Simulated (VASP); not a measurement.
# SiP5 (P3m1) in VASP: notebook

SiP5 is run at these levels: PBE; tasks: single point.

Everything below comes from runs of VASP 6.6.1. Logs are shortened: lines on timing, memory, paths and dates and some standing lists are left out, and cuts for length are marked.

## Step 1: The cell of the first run

Symmetry: P3m1, No. 156, trigonal system. The conventional cell has a = 3.470 Å, b = 3.470 Å, c = 9.429 Å, α = 90.00°, β = 90.00°, γ = 120.00°. Si (site symmetry 3m) has 6 P at 2.29 to 2.78 Å within 3.0 Å. P (site symmetry 3m) has 3 P at 2.32 Å and 3 Si at 2.78 Å within 3.1 Å. Within 3.1 Å of P (site symmetry 3m) lie 6 P at 2.32 to 2.79 Å. Within 3.0 Å of P (site symmetry 3m) lie 3 Si at 2.29 Å and 3 P at 2.92 Å. Within 3.1 Å of P (site symmetry 3m) lie 6 P at 2.31 to 2.79 Å. Within 3.1 Å of P (site symmetry 3m) lie 6 P at 2.31 to 2.92 Å.

## Step 2: Single point, PBE

INCAR reads:

```
SYSTEM = SiP5
PREC = Accurate
ENCUT = 500
EDIFF = 1E-6
ISMEAR = 0
SIGMA = 0.1
LREAL = .FALSE.
LASPH = .TRUE.
NELM = 120
ALGO = Normal
ISIF = 2
LWAVE = .FALSE.
LCHARG = .TRUE.
GGA = PE
LELF = .TRUE.
LVHAR = .TRUE.
NBANDS = 24
GGA_COMPAT = .FALSE.
```

KPOINTS reads:

```
Automatic mesh
0
G
  6 6 2
  0 0 0
```

POSCAR reads:

```
SiP5
1.0
    3.4702054888      0.0000000000      0.0000000000
   -1.7351027444      3.0052861097      0.0000000000
    0.0000000000      0.0000000000      9.4290156943
Si P
1 5
Direct
    0.0000000000      0.0000000000      0.2317224130
    0.3333333333      0.6666666667      0.4363105907
    0.6666666667      0.3333333333      0.5606786174
    0.6666666667      0.3333333333      0.1151563944
    0.0000000000      0.0000000000      0.7665851646
    0.3333333333      0.6666666667      0.8895468199
```

Potentials or basis: VASP PAW PBE potentials, release 64 (Si, P).

On the command line:

```console
$ cat potpaw_PBE.64/Si/POTCAR potpaw_PBE.64/P/POTCAR > POTCAR
$ mpirun -np 1 vasp_std > vasp.out
```

OUTCAR:

```text
SYSTEM = SiP5
   PREC = Accurate
   ENCUT = 500
   EDIFF = 1E-6
   ISMEAR = 0
   LREAL = .FALSE.
   LASPH = .TRUE.
   NELM = 120
   ISIF = 2
   GGA = PE

 ion  position               nearest neighbor table
   1  0.000  0.000  0.232-   4 2.29   4 2.29   4 2.29   2 2.78   2 2.78   2 2.78
   2  0.333  0.667  0.436-   3 2.32   3 2.32   3 2.32   1 2.78   1 2.78   1 2.78
   3  0.667  0.333  0.561-   2 2.32   2 2.32   2 2.32   5 2.79   5 2.79   5 2.79
   4  0.667  0.333  0.115-   1 2.29   1 2.29   1 2.29   6 2.92   6 2.92   6 2.92
   5  0.000  0.000  0.767-   6 2.31   6 2.31   6 2.31   3 2.79   3 2.79   3 2.79
   6  0.333  0.667  0.890-   5 2.31   5 2.31   5 2.31   4 2.92   4 2.92   4 2.92

  LATTYP: Found a hexagonal cell.
 ALAT       =     3.4702054888
 C/A-ratio  =     2.7171346840

  Lattice vectors:

 A1 = (   3.4702054888,   0.0000000000,   0.0000000000)
 A2 = (  -1.7351027444,   3.0052861097,   0.0000000000)
 A3 = (   0.0000000000,   0.0000000000,   9.4290156943)

Analysis of symmetry for initial positions (statically):
=====================================================================
 Subroutine PRICEL returns:
 Original cell was already a primitive cell.

 Routine SETGRP: Setting up the symmetry group for a
 hexagonal supercell.

 Subroutine GETGRP returns: Found  6 space group operations
 (whereof  6 operations were pure point group operations)
 out of a pool of 24 trial point group operations.

The static configuration has the point symmetry C_3v.

Analysis of symmetry for dynamics (positions and initial velocities):
=====================================================================
 Subroutine PRICEL returns:
 Original cell was already a primitive cell.

 Routine SETGRP: Setting up the symmetry group for a
 hexagonal supercell.

 Subroutine GETGRP returns: Found  6 space group operations
 (whereof  6 operations were pure point group operations)
 out of a pool of 24 trial point group operations.

The dynamic configuration has the point symmetry C_3v.

 Subroutine INISYM returns: Found  6 space group operations
 (whereof  6 operations are pure point group operations),
 and found     1 'primitive' translations

----------------------------------------------------------------------------------------

                                     Primitive cell

  volume of cell :      98.3348

  direct lattice vectors                    reciprocal lattice vectors
     3.470205489  0.000000000  0.000000000     0.288167373  0.166373510  0.000000000
    -1.735102744  3.005286110  0.000000000     0.000000000  0.332747021  0.000000000
     0.000000000  0.000000000  9.429015694     0.000000000  0.000000000  0.106055609

  length of vectors
     3.470205489  3.470205489  9.429015694     0.332747021  0.332747021  0.106055609

  position of ions in fractional coordinates (direct lattice)
     0.000000000  0.000000000  0.231722413
     0.333333333  0.666666667  0.436310591
     0.666666667  0.333333333  0.560678617
     0.666666667  0.333333333  0.115156394
     0.000000000  0.000000000  0.766585165
     0.333333333  0.666666667  0.889546820

  ion indices of the primitive-cell ions
   primitive index   ion index
                 1           1
                 2           2
                 3           3
                 4           4
                 5           5
                 6           6

----------------------------------------------------------------------------------------

 KPOINTS: Automatic mesh

Automatic generation of k-mesh.
 Grid dimensions read from file:
 generate k-points for:    6    6    2

 Generating k-lattice:

  Cartesian coordinates                     Fractional coordinates (reciprocal lattice)
     0.048027896  0.027728918  0.000000000     0.166666667 -0.000000000  0.000000000
     0.000000000  0.055457837  0.000000000     0.000000000  0.166666667  0.000000000
     0.000000000  0.000000000  0.053027804     0.000000000  0.000000000  0.500000000

  Length of vectors
     0.055457837  0.055457837  0.053027804

  Shift w.r.t. Gamma in fractional coordinates (k-lattice)
     0.000000000  0.000000000  0.000000000

 Subroutine IBZKPT returns following result:
 ===========================================

 Found     14 irreducible k-points:

 Following reciprocal coordinates:
            Coordinates               Weight
  0.000000  0.000000  0.000000      1.000000
  0.166667 -0.000000  0.000000      6.000000
  0.333333 -0.000000  0.000000      6.000000
  0.500000 -0.000000  0.000000      3.000000
  0.166667  0.166667  0.000000      6.000000
  0.333333  0.166667  0.000000     12.000000
  0.333333  0.333333  0.000000      2.000000
  0.000000  0.000000  0.500000      1.000000
  0.166667 -0.000000  0.500000      6.000000
  0.333333 -0.000000  0.500000      6.000000
  0.500000 -0.000000  0.500000      3.000000
  0.166667  0.166667  0.500000      6.000000
  0.333333  0.166667  0.500000     12.000000
  0.333333  0.333333  0.500000      2.000000
   k-points           NKPTS =     14   k-points in BZ     NKDIM =     14   number of bands    NBANDS=     24
   number of dos      NEDOS =    301   number of ions     NIONS =      6
   total plane-waves  NPLWV =  54880
   dimension x,y,z NGX =    28 NGY =   28 NGZ =   70
   dimension x,y,z NGXF=    56 NGYF=   56 NGZF=  140
   ions per type =               1   5
   NGX,Y,Z   is equivalent  to a cutoff of  13.41, 13.41, 12.34 a.u.
   NGXF,Y,Z  is equivalent  to a cutoff of  26.83, 26.83, 24.68 a.u.
 SYSTEM =  SiP5
   PREC   = accura    normal or accurate (medium, high low for compatibility)
   ISTART =      0    job   : 0-new  1-cont  2-samecut
   ICHARG =      2    charge: 1-file 2-atom 10-const
   ISPIN  =      1    spin polarized calculation?
   LNONCOLLINEAR =      F non collinear calculations
   LSORBIT =      F    spin-orbit coupling
   LASPH  =      T    aspherical Exc in radial PAW
   ENCUT  =  500.0 eV  36.75 Ry    6.06 a.u.   6.33  6.33 17.19*2*pi/ulx,y,z
   NELM   =    120;   NELMIN=  2; NELMDL= -5     # of ELM steps
   EDIFF  = 0.1E-05   stopping-criterion for ELM
   LREAL  =      F    real-space projection
   EDIFFG = 0.1E-04   stopping-criterion for IOM
   NSW    =      0    number of steps for IOM
   IBRION =     -1    ionic relax: 0-MD 1-quasi-New 2-CG
   NFREE  =      0    steps in history (QN), initial steepest desc. (CG)
   ISIF   =      2    stress and relaxation
   ISYM   =      2    0-nonsym 1-usesym 2-fastsym
   POTIM  = 0.5000    time-step for ionic-motion
   TEBEG  =    0.0;   TEEND  =   0.0 temperature during run
   PSTRESS=    0.0 pullay stress
   NELECT =      29.0000    total number of electrons
   NUPDOWN=      -1.0000    fix difference up-down
   EMIN   =  10.00;   EMAX   =-10.00  energy-range for DOS
   EFERMI =   0.00;   METHOD = LEGACY
   ISMEAR =     0;   SIGMA  =   0.10  broadening in eV -4-tet -1-fermi 0-gaus
   EFERMI_NEDOS =   21; number of points for ismear=-14 and -15
   IALGO  =     38    algorithm
   IMIX   =      4    mixing-type and parameters
     AMIX     =   0.40;   BMIX     =  1.00
     AMIX_MAG =   1.60;   BMIX_MAG =  1.00
  volume/ion in A,a.u.               =      16.39       110.60
  Fermi-wavevector in a.u.,A,eV,Ry     =   1.089695  2.059225 16.156043  1.187436
  Thomas-Fermi vector in A             =   2.225904
   LORBIT       =      0    0 simple, 1 ext, 2 COOP (PROOUT), +10 PAW based schemes
   GGA     = PE    functional components
   LHFCALC =     F    Hartree Fock is set to
   AEXX    =    0.0000 exact exchange contribution
   IVDW    =     0    specifies the selected vdW correction
   LEPSILON=     F    determine dielectric tensor
   LRPA    =     F    only Hartree local field effects (RPA)
 non-spin polarized calculation
 Gauss-broadening in eV      SIGMA  =   0.10
  energy-cutoff  :      500.00
  volume of cell :       98.33
 maximum number of plane-waves:      2519
 NGX is ok and might be reduce to    28

 number of electron      29.0000000 magnetization

 Free energy of the ion-electron system (eV)
  ---------------------------------------------------
  ext. energy  EPLUGINS =         0.00000000
  ---------------------------------------------------
  free energy    TOTEN  =       -32.16907725 eV

  energy without entropy =      -32.16419268  energy(sigma->0) =      -32.16663497

 E-fermi :   8.1061     XC(G=0): -10.6533

 val. band max:        7.9353382670   @ k =   0.1667   0.1667   0.0000
 cond. band min:       8.1389233036   @ k =   0.1667  -0.0000   0.5000
 fundamental gap:      0.2035850366
 Fermi energy:         8.1060556370

 k-point     1 :       0.0000    0.0000    0.0000
  band No.  band energies     occupation
      1      -7.4865      2.00000
      2      -6.4020      2.00000
      3      -5.3133      2.00000
      4      -0.8276      2.00000
      5       0.0872      2.00000
      6       5.7365      2.00000
[... 16 lines left out ...]
     23      12.1572      0.00000
     24      12.3365      0.00000

 k-point     2 :       0.1667   -0.0000    0.0000
  band No.  band energies     occupation
      1      -7.0825      2.00000
      2      -6.0180      2.00000
      3      -4.9229      2.00000
      4      -0.6180      2.00000
      5       0.3183      2.00000
      6       3.1187      2.00000
[... 16 lines left out ...]
     23      12.7415      0.00000
     24      13.2913      0.00000

 k-point     3 :       0.3333   -0.0000    0.0000
  band No.  band energies     occupation
      1      -5.9015      2.00000
      2      -4.9347      2.00000
      3      -3.8206      2.00000
      4      -1.3025      2.00000
      5      -0.1795      2.00000
      6       1.2734      2.00000
[... 16 lines left out ...]
     23      14.1123      0.00000
     24      14.3199      0.00000

 k-point     4 :       0.5000   -0.0000    0.0000
  band No.  band energies     occupation
      1      -4.3235      2.00000
      2      -4.2052      2.00000
      3      -3.0457      2.00000
      4      -2.4957      2.00000
      5      -1.8564      2.00000
      6      -0.0752      2.00000
[... 16 lines left out ...]
     23      14.5117      0.00000
     24      14.8791      0.00000

 k-point     5 :       0.1667    0.1667    0.0000
  band No.  band energies     occupation
      1      -6.2874      2.00000
      2      -5.2751      2.00000
      3      -4.1701      2.00000
      4      -0.6147      2.00000
      5       0.0908      2.00000
      6       1.8072      2.00000
[... 16 lines left out ...]
     23      13.2377      0.00000
     24      13.6368      0.00000

 k-point     6 :       0.3333    0.1667    0.0000
  band No.  band energies     occupation
      1      -4.7825      2.00000
      2      -4.0154      2.00000
      3      -2.9113      2.00000
      4      -2.2141      2.00000
      5      -1.4186      2.00000
      6       0.3862      2.00000
[... 16 lines left out ...]
     23      13.5698      0.00000
     24      14.8017      0.00000
[... 109 lines left out ...]
 k-point    11 :       0.5000   -0.0000    0.5000
  band No.  band energies     occupation
      1      -4.2824      2.00000
      2      -4.2171      2.00000
      3      -3.0733      2.00000
      4      -2.7260      2.00000
      5      -1.5244      2.00000
      6       0.0354      2.00000
[... 16 lines left out ...]
     23      14.6782      0.00000
     24      15.1313      0.00000

 k-point    12 :       0.1667    0.1667    0.5000
  band No.  band energies     occupation
      1      -6.2058      2.00000
      2      -5.5309      2.00000
      3      -3.8301      2.00000
      4      -1.1678      2.00000
      5       0.3978      2.00000
      6       1.5065      2.00000
[... 16 lines left out ...]
     23      12.8648      0.00000
     24      13.2180      0.00000

 k-point    13 :       0.3333    0.1667    0.5000
  band No.  band energies     occupation
      1      -4.7190      2.00000
      2      -4.1637      2.00000
      3      -2.8376      2.00000
      4      -2.0896      2.00000
      5      -1.5089      2.00000
      6       0.4480      2.00000
[... 16 lines left out ...]
     23      14.1044      0.00000
     24      15.1911      0.00000

 k-point    14 :       0.3333    0.3333    0.5000
  band No.  band energies     occupation
      1      -3.1463      2.00000
      2      -3.0971      2.00000
      3      -3.0430      2.00000
      4      -2.8622      2.00000
      5      -2.2466      2.00000
      6      -0.2727      2.00000
[... 16 lines left out ...]
     23      14.8475      0.00000
     24      14.9404      0.00000

------------------------ aborting loop because EDIFF is reached ----------------------------------------

  FORCE on cell =-STRESS in cart. coord.  units (eV):
  Direction    XX          YY          ZZ          XY          YZ          ZX
  --------------------------------------------------------------------------------------
  -------------------------------------------------------------------------------------
  Total       -0.4670981     -0.4670981      0.2014782      0.0000000      0.0000000      0.0000000
  in kB       -7.6104670     -7.6104670      3.2827000      0.0000000      0.0000000      0.0000000
  external PRESSURE =      -3.9794114 kB  Pullay stress =       0.0000000 kB

 VOLUME and BASIS-vectors are now :
 -----------------------------------------------------------------------------
  energy-cutoff  :      500.00
  volume of cell :       98.33
      direct lattice vectors                 reciprocal lattice vectors
     3.470205489  0.000000000  0.000000000     0.288167373  0.166373510  0.000000000
    -1.735102744  3.005286110  0.000000000     0.000000000  0.332747021  0.000000000
     0.000000000  0.000000000  9.429015694     0.000000000  0.000000000  0.106055609

 POSITION                                       TOTAL-FORCE (eV/Angst)
 -----------------------------------------------------------------------------------
      0.00000      0.00000      2.18491         0.000000     -0.000000     -0.033422
     -0.00000      2.00352      4.11398         0.000000     -0.000000      0.025398
      1.73510      1.00176      5.28665        -0.000000      0.000000      0.079981
      1.73510      1.00176      1.08581        -0.000000      0.000000      0.099785
      0.00000      0.00000      7.22814         0.000000     -0.000000     -0.088061
     -0.00000      2.00352      8.38755         0.000000     -0.000000     -0.083681
 -----------------------------------------------------------------------------------
    total drift:                               -0.000000      0.000000      0.000220

  FREE ENERGIE OF THE ION-ELECTRON SYSTEM (eV)
  ---------------------------------------------------
  free  energy   TOTEN  =       -32.1690772492 eV

  energy  without entropy=      -32.1641926810  energy(sigma->0) =      -32.16663497
```

Run time: 46 s. Hardware: 1 thread of Intel Xeon 8481C, shared host; peak memory 0.22 GiB.

What came out:

- Free energy: -32.1691 eV
- Pressure: -0.4 GPa
- Largest force: 0.100 eV/Å
- Band gap on the k mesh: zero (an odd number of electrons rules out a gap without spin polarisation)

Forces in eV/Å, atoms in the order of the input:
```
Si   0.000  0.000 -0.033
P    0.000  0.000  0.025
P    0.000  0.000  0.080
P    0.000  0.000  0.100
P    0.000  0.000 -0.088
P    0.000  0.000 -0.084
```

Stress tensor (GPa, compression positive):
```
-0.76  0.00  0.00
 0.00 -0.76  0.00
 0.00  0.00  0.33
```

Caveat: an odd number of electrons without spin polarisation forces a metal; a magnetic or distorted state may lie lower.

## Step 3: Single point, PBE

INCAR reads:

```
  PREC = Accurate
  ENCUT = 500
  EDIFF = 1E-6
  ISMEAR = 0
  SIGMA = 0.2
  LREAL = False
  LASPH = True
  NELM = 120
  ALGO = Normal
  ISIF = 2
  LWAVE = False
  LCHARG = False
  GGA = PE
  NBANDS = 41
  GGA_COMPAT = False
```

KPOINTS reads:

```
Automatic mesh
0
Gamma
  6 6 1
```

POSCAR reads:

```
SiP5
1.0
    3.4514105339      0.0000000000      0.0000000000
   -1.7257052669      2.9890092012      0.0000000000
    0.0000000000      0.0000000000     19.6165761419
Si P
2 10
Direct
    0.0000000000      1.0000000000      0.1179778134
    0.0000000000      1.0000000000      0.6179778134
    0.3333333333      0.6666666667      0.2182761574
    0.3333333333      0.6666666667      0.7182761574
    0.6666666667      0.3333333333      0.2785616896
    0.6666666667      0.3333333333      0.7785616896
    0.6666666667      0.3333333333      0.0622441639
    0.6666666667      0.3333333333      0.5622441639
    1.0000000000      1.0000000000      0.3816066654
    0.0000000000      1.0000000000      0.8816066654
    0.3333333333      0.6666666667      0.4413335103
    0.3333333333      0.6666666667      0.9413335103
```

Potentials or basis: VASP PAW PBE potentials, release 64 (Si, P).

On the command line:

```console
$ cat potpaw_PBE.64/Si/POTCAR potpaw_PBE.64/P/POTCAR > POTCAR
$ mpirun -np 1 vasp_std > vasp.out
```

Run time: 80 s. Hardware: 1 thread of Intel Xeon 8481C, shared host; peak memory 0.32 GiB.

It converged, with:

| Item | Value |
| --- | --- |
| Free energy | -64.3219 eV |
| Pressure | -0.6 GPa |
| Largest force | 0.138 eV/Å |
| Band gap on the k mesh | zero (bands 29 and 30 overlap by 1.79 eV) |

Forces on the atoms (eV/Å):
```
Si   0.000  0.000 -0.033
Si   0.000  0.000 -0.033
P    0.000  0.000  0.054
P    0.000  0.000  0.054
P    0.000  0.000  0.091
P    0.000  0.000  0.091
P    0.000  0.000  0.035
P    0.000  0.000  0.035
P    0.000  0.000 -0.008
P    0.000  0.000 -0.008
P    0.000  0.000 -0.138
P    0.000  0.000 -0.138
```

Stress tensor (GPa, compression positive):
```
 0.20  0.00  0.00
 0.00  0.20  0.00
 0.00  0.00 -2.11
```

Levels at points of the mesh, in eV from the Fermi level:
```
           k point  band 25  band 26  band 27  band 28  band 29  band 30  band 31  band 32  band 33  band 34
(0.00, 0.00, 0.00)    -0.77    -0.08     0.23     0.81     0.89     0.89     1.03     1.03     1.33     1.39
(0.50, 0.00, 0.00)    -2.59    -2.48    -2.45    -1.40    -1.22     0.21     0.47     0.92     1.16     1.56
```

[end of part 1 of 2]

The gap in the log of VASP goes by the Fermi energy; the results here count the filled bands.